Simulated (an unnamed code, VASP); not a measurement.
## Two plane-wave programs on Bi

```
Bi
1.0
     2.24228    1.29458    3.90056
    -2.24228    1.29458    3.90056
     0.00000   -2.58916    3.90056
Bi
2
Cartesian
  0.0000 0.0000 2.7369
  0.0000 0.0000 8.9648
```

Change from the starting cell: volume scaled by 0.96, PAW files.

Alike in both runs: task electric field gradients; functional PBE; k mesh 11 × 11 × 11; occupations fermi-dirac, width 0.03 eV; no spin polarisation.

```csv
,VASP,unnamed code
version,VASP 6.6.1,unnamed code
potentials or method,"VASP PAW PBE potentials, release 64 (Bi_d)","PAW with the unnamed code's default frozen-core files, scalar-relativistic"
plane-wave cutoff (eV),520,420
valence electrons in the cell,30,30
```

```tsv
	VASP	unnamed code	unnamed code less VASP
pressure (GPa)	4.0	4.1	+0.06
traceless stress, the component that is largest in VASP (GPa)	-0.16	-0.16	+0.002
rms of the force components (eV/Å)	0.231	0.226	-0.0051
size of Vzz on the site where it differs most (V/Å²)	34.2	36.9	+2.67
```

Atom by atom the forces differ by 0.005 eV/Å (rms over components).

Spin-orbit coupling is off throughout.

Run times:

- unnamed code: 9.7 s of wall time on 1 thread of an Intel Xeon Platinum 8375C (Ice Lake), started by `dft run input.yaml --threads 1 --pin off --max-ram 3072MiB --backend cpu --events-out ev --progress --plain --runs-dir out`.

Each run was timed once on a host shared with other jobs, which can slow it. A time includes anything else that the run computed. The unnamed code was a development build.
